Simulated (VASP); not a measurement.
Set up this calculation in VASP 6.6.1, as the native input.

```yaml
Task: single point
Functional: PBEsol
Potentials_or_basis: VASP PAW PBE potentials, release 64 (Co, Sn_d)
Cutoff: 520 eV
k_mesh: 8 × 8 × 8
Occupations: gaussian, width 0.15 eV
Spin: no spin polarisation
Dipole_correction: no
Further_INCAR_settings: ALGO = Fast; EDIFF = 1e-06; NBANDS = 46
```

The structure of CoSn2 lies in POSCAR:

```
CoSn2
1.0
   -3.1397850674      3.1397850674      2.6987582830
    3.1397850674     -3.1397850674      2.6987582830
    3.1397850674      3.1397850674     -2.6987582830
Co Sn
2 4
Direct
    0.2500000000      0.2500000000      0.0000000000
    0.7500000000      0.7500000000      0.0000000000
    0.6663276314      0.1663276314      0.8326552628
    0.1663276314      0.3336723686      0.5000000000
    0.3336723686      0.8336723686      0.1673447372
    0.8336723686      0.6663276314      0.5000000000
```

These files were run (other wordings do the same):

INCAR

```
SYSTEM = CoSn2
PREC = Accurate ; ENCUT = 520
EDIFF = 1E-6 ; ISMEAR = 0
SIGMA = 0.15 ; LREAL = .False.
LASPH = .True. ; NELM = 60
ALGO = Fast ; ISIF = 2
LWAVE = .False. ; LCHARG = .False.
GGA = PS ; NBANDS = 46
```

KPOINTS

```
regular mesh
0
Gamma
  8 8 8
  0 0 0
```

Potentials or basis: VASP PAW PBE potentials, release 64 (Co, Sn_d).

Run with:

```sh
$ cat potpaw_PBE.64/Co/POTCAR potpaw_PBE.64/Sn_d/POTCAR > POTCAR
$ mpirun -np 1 vasp_std > vasp.out
```

Results of the run:

* Pressure: 0.0 GPa
* Band gap on the k mesh: zero (bands 37 and 38 overlap by 1.65 eV)

Caveat: the PAW data sets were made with another functional, which shifts forces and pressure a little; spin-orbit coupling is left out, which moves the levels of the heavy elements; the run has no spin polarisation.

It took 5.5 min on 1 thread of Intel(R) Xeon(R) Platinum 8259CL CPU @ 2.50GHz (Skylake/Cascade Lake), on a shared host, peak memory 0.39 GiB.
